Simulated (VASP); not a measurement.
A run of VASP 6.6.1 is set up as follows.

File POSCAR:

```
SiGe
1.0
    0.0000000000      2.7722500000      2.7722500000
    2.7722500000      0.0000000000      2.7722500000
    5.5445000000      5.5445000000      0.0000000000
Ge Si
2 2
Direct
    0.0000000000      0.0000000000      0.0000000000
    0.2500000000      0.2500000000      0.1250000000
    0.0000000000      0.0000000000      0.5000000000
    0.2500000000      0.2500000000      0.6250000000
```

INCAR.step1

```
  PREC = Accurate
  ENCUT = 550
  ISMEAR = 0
  SIGMA = 0.1
  LREAL = False
  LASPH = True
  NELM = 120
  NBANDS = 26
  GGA = PE
  ALGO = Normal
  EDIFF = 1E-5
  LWAVE = True
  LCHARG = False
  GGA_COMPAT = False
```

Contents of INCAR.step2:

```
  PREC = Accurate
  ENCUT = 550
  EDIFF = 1E-6
  ISMEAR = 0
  SIGMA = 0.1
  LREAL = False
  LASPH = True
  NELM = 120
  ALGO = Normal
  ISIF = 2
  LWAVE = False
  LCHARG = False
  METAGGA = R2SCAN
  LMIXTAU = True
  NBANDS = 26
  ISTART = 1
  GGA_COMPAT = False
```

The input KPOINTS:

```
Automatic mesh
0
Gamma
  6 6 6
```

Potentials or basis: VASP PAW PBE potentials, release 64 (Ge_d, Si).

Run with:

```console
$ cat potpaw_PBE.64/Ge_d/POTCAR potpaw_PBE.64/Si/POTCAR > POTCAR
$ cp INCAR.step1 INCAR
$ mpirun -np 1 vasp_std > vasp.out
$ cp INCAR.step2 INCAR
$ mpirun -np 1 vasp_std > vasp.out
```

**Question.** Predict the largest force.

**Answer.** 0.429 eV/Å.

**Question.** Estimate the band gap on the k mesh.

**Answer.** 0.86 eV (least direct gap 0.87 eV).

**Question.** Estimate the pressure.

**Answer.** 0.4 GPa.

Forces on the atoms (eV/Å):
```
Ge  -0.248 -0.248  0.248
Ge   0.248  0.248 -0.248
Si   0.229  0.229 -0.229
Si  -0.229 -0.229  0.229
```

Caveat: the PAW data sets were made with another functional, which shifts forces and pressure a little. A k mesh can miss the band edges.

The r2SCAN single point behind this (4 atoms in its input) took 5.1 min of wall time on one MPI rank of Intel Xeon (Emerald Rapids). The host was shared with other jobs.
